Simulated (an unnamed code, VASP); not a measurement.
**ZnCd2SeS2 in VASP and in the unnamed code**

```
Zn Cd Se S
1.0
     4.04195    0.00000    0.00000
    -2.02098    3.50043    0.00000
     0.00000    0.00000   10.65480
Zn Cd Se S
1 2 1 2
Direct
  0.00000 0.00000 0.50000
  0.33333 0.66667 0.36771
  0.33333 0.66667 0.63229
  0.00000 0.00000 0.00000
  0.33333 0.66667 0.86375
  0.33333 0.66667 0.13625
```

Alike in both runs: functional PBE; k mesh 3 × 3 × 2; occupations gaussian, width 0.15 eV; no spin polarisation.

The unnamed code relaxed the structure, and its values are those at the end. VASP's run is a single point on that final structure, the one shown.

|  | VASP | unnamed code |
| --- | --- | --- |
| version | VASP 6.6.1 | unnamed code |
| potentials or method | VASP PAW PBE potentials, release 64 (Zn, Cd, Se, S) | scalar-relativistic, plane waves, PAW |
| plane-wave cutoff (eV) | 500 | 420 |
| valence electrons in the cell | 54 | 80 |

```tsv
	VASP	unnamed code	unnamed code less VASP
gap on the k mesh at the Fermi level (eV)	none	none	-
pressure (GPa)	0.3	0.1	-0.16
rms of the force components (eV/Å)	0.017	0.012	-0.0058
```

A gap of «none» marks a metal or a gap that the smearing closes. VASP's potentials hold 54 valence electrons a cell and the unnamed code's 80, so a difference there can come from the potentials and not from the codes.

The k mesh is coarse, so the values compare programs but aren't converged.

Cost of the runs:

- unnamed code: 49 s of wall time on 1 thread of an Intel Xeon Platinum 8488C (Sapphire Rapids), started by `dft run input.yaml --threads 1 --pin off --max-ram 2560MiB --backend cpu --events-out ev --progress --plain --runs-dir out`.

Each run was timed once on a host shared with other jobs, which can slow it. The unnamed code's time covers its whole relaxation, of 10 steps. The unnamed code was a development build.
